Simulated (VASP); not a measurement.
Al2O3, 10 atoms in the cell. It takes space group Cmmm (No. 65, orthorhombic). The conventional cell has a = 5.761 Å, b = 6.250 Å, c = 6.206 Å, α = 90.00°, β = 90.00°, γ = 90.00°. Within 2.3 Å of Al (site symmetry mm2) lie 4 O at 1.75 to 1.80 Å. Within 2.4 Å of Al (site symmetry mmm) lie 6 O at 1.82 to 2.16 Å. Within 2.4 Å of Al (site symmetry mmm) lie 4 O at 1.80 Å. Within 2.3 Å of O (site symmetry m) lie 3 Al at 1.75 to 2.16 Å. Within 2.4 Å of O (site symmetry m2m) lie 3 Al at 1.80 to 1.82 Å.  This cell differs from its parent crystal: atoms taken out.

```yaml
Program: VASP 6.6.1
Task: single point
Functional: PBE
Potentials_or_basis: VASP PAW PBE potentials, release 64 (Al, O)
Cutoff: 520 eV
k_mesh: 6 × 6 × 6
Occupations: gaussian, width 0.02 eV
Spin: no spin polarisation
Dipole_correction: no
Further_INCAR_settings: ALGO = Normal; EDIFF = 1e-06; NBANDS = 35
```

Potentials or basis: VASP PAW PBE potentials, release 64 (Al, O).

Command:

```bash
$ cat potpaw_PBE.64/Al/POTCAR potpaw_PBE.64/O/POTCAR > POTCAR
$ mpirun -np 1 vasp_std > vasp.out
```

Hardware: 1 thread of Oxide Virtual Turin-like Processor, on a shared host.

Task: Estimate the wall time of this run.

Result: Wall time 2.9 min on 1 thread of Oxide Virtual Turin-like Processor, on a shared host, peak memory 0.26 GiB. Counts: scf iterations 14, k points 52.
